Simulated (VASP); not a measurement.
Crystal: Si2Bi2Se.

```
Si Bi Se
1.0
     4.20319    0.00000    0.00000
     0.00000    4.20319    0.00000
     0.00000    0.00000    7.46349
Si Bi Se
2 2 1
Direct
  0.00000 0.00000 0.00000
  0.50000 0.50000 0.00000
  0.50000 0.50000 0.74186
  0.50000 0.50000 0.25814
  0.00000 0.00000 0.50000
```

The cell was generated, and may not be a known phase.

* Program: VASP 6.6.1
* Task: relaxation of cell and atoms
* Functional: PBE
* Potentials or basis: VASP PAW PBE potentials, release 64 (Si, Bi_d, Se)
* Cutoff: 500 eV
* k mesh: 3 × 3 × 2
* Occupations: gaussian, width 0.15 eV
* Spin: no spin polarisation

At the start: pressure 28.2 GPa; volume 26.37 Å³/atom.

Problem. Where does the relaxation end?

Solution. Over 14 steps the energy falls by 2143.0 meV/atom and the volume is 24.80 Å³/atom (-5.9 %); space group P4/mmm (No. 123, to 0.1 Å) before and after.

The path:
```
step  energy change (eV)  largest force (eV/Å)  pressure (GPa)  volume (Å³)
   1              0.0000               20.8002           28.19       131.86
   2             -7.6271                1.3227           -5.64       213.05
   3             -7.9274                0.7934           -5.40       207.78
   4             -8.0462                0.4543           -5.37       204.51
   5             -8.2184                0.0587           -5.63       195.69
   6             -8.9897                0.6965           -7.28       164.86
   7             -9.2965                0.4766           -4.85       148.63
   8             -9.3105                0.8819           -6.59       154.92
   9             -9.3385                0.8166           -6.16       152.53
  10            -10.4080                1.2590           -2.58       132.75
  11            -10.5041                1.4483           -0.12       126.89
  12            -10.5052                1.4795            0.29       126.07
  13            -10.6525                0.7864           -0.04       125.15
  14            -10.7150                0.0072           -0.01       124.02
```

Final structure:
```
Si Bi Se
1.0
     3.69887    0.00000    0.00000
     0.00000    3.69887    0.00000
     0.00000    0.00000    9.06463
Si Bi Se
2 2 1
Cartesian
  3.6989 0.0000 0.0000
  1.8494 1.8494 0.0000
  1.8494 1.8494 6.2725
  1.8494 1.8494 2.7921
  3.6989 0.0000 4.5323
```

Caveat: the k points lie up to 0.57 Å⁻¹ apart in the final cell, too coarse for converged energies and pressures of a metal; a cell axis changed by over 15 % at a fixed basis, so the end point is rough.

Timing: the PBE cell relaxation behind this (5 atoms in its input) took 4.9 min (wall time) on one MPI rank of Intel Xeon 8481C. The command was `mpirun -np 1 vasp_std > vasp.out`. The host was shared, so the time is rough.
